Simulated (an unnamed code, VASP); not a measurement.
# One calculation of Bi2Se3, two programs

```xyz
5
Lattice="2.0000 1.1547 9.2159 -2.0000 1.1547 9.2159 0.0000 -2.3094 9.2159" Properties=species:S:1:pos:R:3 pbc="T T T"
Bi    0.0000    0.0000   11.0812
Bi    0.0000    0.0000   16.5665
Se    0.0000    0.0000    0.0000
Se    0.0000    0.0000    5.8530
Se    0.0000    0.0000   21.7947
```

Alike in both runs: task single point; functional PBE; dispersion D3(BJ); k mesh 5 × 5 × 5; no spin polarisation.

```csv
,VASP,unnamed code
version,VASP 6.6.1,unnamed code
potentials or method,"VASP PAW PBE potentials, release 64 (Bi_d, Se), cutoff 520 eV",plane waves
occupations,"gaussian, width 0.01 eV",fixed
valence electrons in the cell,48,78
```

```tsv
	VASP	unnamed code	unnamed code less VASP
pressure (GPa)	8.6	8.5	-0.04
traceless stress, the component that is largest in VASP (GPa)	-0.11	-0.14	-0.029
```

VASP's potentials hold 48 valence electrons a cell and the unnamed code's 78, so a difference there can come from the potentials and not from the codes. The unnamed code's warnings: stress scf threshold loose.

Neither program's run includes spin-orbit coupling.
